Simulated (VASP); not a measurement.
Write the native input for VASP 6.6.1 that does the following.

| Item | Value |
| --- | --- |
| Task | single point |
| Functional | PBE |
| Potentials or basis | VASP PAW PBE potentials, release 64 (Ni, Ge_d, H) |
| Cutoff | 520 eV |
| k mesh | 3 × 2 × 3 |
| Occupations | methfessel-paxton, width 0.1 eV |
| Spin | no spin polarisation |
| Dipole correction | no |
| Further INCAR settings | LREAL = Auto; ALGO = Normal; EDIFF = 1e-07; NBANDS = 214 |

The structure of Ni16Ge16H (a cell with a defect) lies in POSCAR:

```
Ni16Ge16H
1.0
   -5.3940674200      3.4839932600      5.8446087900
    5.3940674200     -3.4839932600      5.8446087900
    5.3940674200      3.4839932600     -5.8446087900
Ni Ge H
16 16 1
Direct
    0.4662077685      0.0998986620      0.8761117815
    0.4665490435      0.6007329780      0.3709117174
    0.9612666715      0.0958066439      0.3716534448
    0.9698618473      0.5995227207      0.8750708602
    0.0248577945      0.4016875740      0.1166464403
    0.0254689745      0.9044198301      0.6172362276
    0.5257961420      0.4071610226      0.6205574702
    0.5291345720      0.9034337857      0.1175403933
    0.0251144931      0.4102737907      0.6260455271
    0.0375236627      0.9123333196      0.1338894520
    0.5256476921      0.4103700796      0.1245934026
    0.5210647526      0.9106250372      0.6177860418
    0.4656860945      0.0955631913      0.3699807100
    0.4636919131      0.5935739461      0.8697198592
    0.9664803603      0.0940206364      0.8684460551
    0.9674196648      0.5939057507      0.3688873498
    0.1395520130      0.3765071273      0.4469104574
    0.1699022380      0.8934668238      0.9677387091
    0.6652275712      0.3888035943      0.9681691312
    0.6647935734      0.8932165709      0.4637572645
    0.3282590167      0.1162503880      0.5306943006
    0.3287066194      0.6147141866      0.0279766432
    0.8234080278      0.1072462178      0.0216981134
    0.8297241625      0.6143484710      0.5266122537
    0.3266865421      0.3036104497      0.2161140948
    0.3270803969      0.8042784291      0.7153041186
    0.8264935920      0.3026329246      0.7162516628
    0.8279015925      0.8002696664      0.2126854159
    0.1649736849      0.2009767111      0.7769378695
    0.1648446930      0.6975817898      0.2760839023
    0.6623830504      0.2008181858      0.2772875980
    0.6907779488      0.7172361123      0.7755902098
    0.4392298575      0.5520391705      0.6629329375
```

These files were run (other wordings do the same):

INCAR

```
SYSTEM = Ni16Ge16H
PREC = Accurate ; ENCUT = 520
EDIFF = 1E-7 ; ISMEAR = 1
SIGMA = 0.1 ; LREAL = Auto
LASPH = .TRUE. ; NELM = 100
ALGO = Normal ; ISIF = 2
LWAVE = .FALSE. ; LCHARG = .TRUE.
GGA = PE ; LELF = .TRUE.
LVHAR = .TRUE. ; NBANDS = 214
LUSENCCL = .FALSE.
```

KPOINTS

```
regular mesh
0
G
  3 2 3
  0 0 0
```

Potentials or basis: VASP PAW PBE potentials, release 64 (Ni, Ge_d, H).

Command:

```console
$ cat potpaw_PBE.64/Ni/POTCAR potpaw_PBE.64/Ge_d/POTCAR potpaw_PBE.64/H/POTCAR > POTCAR
$ mpirun -np 1 vasp_std > vasp.out
```

Results of the run:

- Pressure: 1.8 GPa
- Largest force: 0.027 eV/Å
- Band gap on the k mesh: zero (an odd number of electrons rules out a gap without spin polarisation)

Caveat: the k points lie up to 0.40 Å⁻¹ apart, too coarse for converged energies and pressures of a metal; an odd number of electrons without spin polarisation forces a metal; a magnetic or distorted state may lie lower.

Wall time 10 min on 1 × NVIDIA H100 80GB with 1 thread of AMD EPYC 7R13 Processor (Zen 3), on a shared host, peak memory 2 GiB.
